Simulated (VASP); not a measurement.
KMgF3:

```
K Mg F
1.0
     4.99726    0.00000    0.00000
     1.12860    3.01242    0.00000
    -2.30456    0.01133    4.66986
K Mg F
1 1 3
Direct
  0.24496 0.85650 0.24710
  0.86866 0.55189 0.40803
  0.53066 0.15664 0.68121
  0.98900 0.37481 0.69365
  0.38665 0.35340 0.41796
```

The cell was generated, and may not be a known phase.

| Item | Value |
| --- | --- |
| Program | VASP 6.6.1 |
| Task | relaxation of cell and atoms |
| Functional | PBE |
| Potentials or basis | VASP PAW PBE potentials, release 64 (K_sv, Mg, F) |
| Cutoff | 600 eV |
| k mesh | 4 × 6 × 4 |
| Occupations | gaussian, width 0.1 eV |
| Spin | no spin polarisation |

At the start: pressure 72.9 GPa; volume 14.06 Å³/atom.

Question: How do energy, volume and symmetry change on relaxing?

Answer: Over 53 steps the energy falls by 3980.5 meV/atom and the volume is 12.65 Å³/atom (-10.1 %); space group P1 (No. 1, to 0.1 Å) before, C2/m (No. 12, to 0.1 Å).

Step by step:
| step | energy change (eV) | largest force (eV/Å) | pressure (GPa) | volume (Å³) |
| --- | --- | --- | --- | --- |
| 1 | 0.0000 | 18.6609 | 72.86 | 70.30 |
| 3 | -9.4531 | 3.6931 | -2.93 | 100.67 |
| 5 | -9.5827 | 4.3534 | 1.51 | 91.52 |
| 7 | -12.4166 | 2.4294 | -9.91 | 98.13 |
| 9 | -14.2415 | 1.9338 | 1.50 | 76.93 |
| 11 | -15.0216 | 1.7915 | 1.00 | 74.33 |
| 13 | -15.7849 | 2.7021 | 7.77 | 67.22 |
| 15 | -16.5936 | 2.1756 | 2.47 | 68.02 |
| 17 | -16.9310 | 1.5027 | 0.67 | 69.11 |
| 19 | -17.5093 | 1.5461 | -1.50 | 73.25 |
| 21 | -18.0340 | 1.1271 | 6.07 | 71.61 |
| 23 | -18.3002 | 1.0685 | 0.54 | 78.75 |
| 25 | -18.5026 | 0.8418 | -3.32 | 85.86 |
| 27 | -18.6360 | 0.9166 | -1.52 | 85.07 |
| 29 | -18.7669 | 1.0759 | 0.10 | 81.66 |
| 31 | -18.9464 | 0.6396 | -0.88 | 77.70 |
| 33 | -19.3551 | 0.9026 | -2.41 | 70.90 |
| 35 | -19.3385 | 1.0206 | -1.86 | 69.88 |
| 37 | -19.3692 | 1.1764 | -1.76 | 68.18 |
| 39 | -19.5288 | 1.3915 | 1.98 | 62.69 |
| 41 | -19.6854 | 0.9708 | 1.15 | 63.16 |
| 43 | -19.8469 | 0.4284 | -0.49 | 63.81 |
| 45 | -19.8799 | 0.2117 | -0.31 | 63.78 |
| 47 | -19.8889 | 0.1543 | 0.12 | 63.42 |
| 49 | -19.8984 | 0.1204 | 0.11 | 63.10 |
| 51 | -19.9014 | 0.0677 | 0.13 | 63.08 |
| 53 | -19.9026 | 0.0369 | -0.07 | 63.23 |

Final structure:
```xyz
5
Lattice="5.0265 1.2448 1.3542 1.6967 3.3901 0.4606 -1.3031 -0.1317 3.8844" Properties=species:S:1:pos:R:3 pbc="T T T"
K     1.7026    3.1522    4.6415
Mg    4.8607    3.8474    3.3840
F     4.2086    3.7876    5.3339
F     4.0056    2.1546    3.1665
F     1.4972    1.5278    2.4738
```

Caveat: a cell axis changed by over 15 % at a fixed basis, so the end point is rough.

Timing: the PBE cell relaxation behind this (5 atoms in its input) took 71 min of wall time on one MPI rank of Intel Xeon Platinum 8259CL (Skylake/Cascade Lake). The command was `mpirun -np 1 vasp_std > vasp.out`. The host was shared with other jobs, which can slow a run.
